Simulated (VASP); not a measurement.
Wanted: the native input for a VASP 6.6.1 run.

- Task: single point
- Functional: PBE
- Dispersion: D3(BJ)
- Potentials or basis: VASP PAW PBE potentials, release 64 (Sn_d, Te)
- Cutoff: 500 eV
- k mesh: 22 × 22 × 22
- Occupations: gaussian, width 0.15 eV
- Spin: no spin polarisation
- Dipole correction: no
- Further INCAR settings: ALGO = Normal; EDIFF = 1e-06; NBANDS = 17

The structure of SnTe lies in POSCAR:

```
SnTe
1.0
    3.6002957683      0.0000000000      0.0000000000
    0.0000000000      3.6002957683      0.0000000000
    0.0000000000      0.0000000000      4.3203549220
Sn Te
1 1
Direct
    0.0000000000      0.0000000000      0.0000000000
    0.5000000000      0.5000000000      0.5000000000
```

The input as run:

INCAR

```
PREC = Accurate
ENCUT = 500
EDIFF = 1E-6
ISMEAR = 0
SIGMA = 0.15
LREAL = F
LASPH = T
NELM = 120
ALGO = Normal
ISIF = 2
LWAVE = F
LCHARG = F
GGA = PE
IVDW = 12
NBANDS = 17
GGA_COMPAT = F
```

KPOINTS

```
regular mesh
0
Gamma
  22 22 22
```

Potentials or basis: VASP PAW PBE potentials, release 64 (Sn_d, Te).

Launch:

```console
$ cat potpaw_PBE.64/Sn_d/POTCAR potpaw_PBE.64/Te/POTCAR > POTCAR
$ mpirun -np 1 vasp_std > vasp.out
```

It gave:

```json
{"Pressure": "0.1 GPa", "Band gap on the k mesh": "zero (bands 10 and 11 overlap by 2.74 eV)", "Dispersion energy per atom": "-0.444 eV"}
```

Caveat: the stress differs along the axes, from -4 to 2 GPa; spin-orbit coupling is left out, which moves the levels of the heavy elements.

It took 11 min on 1 thread of Intel Xeon 8259CL, on a shared host, peak memory 0.89 GiB.
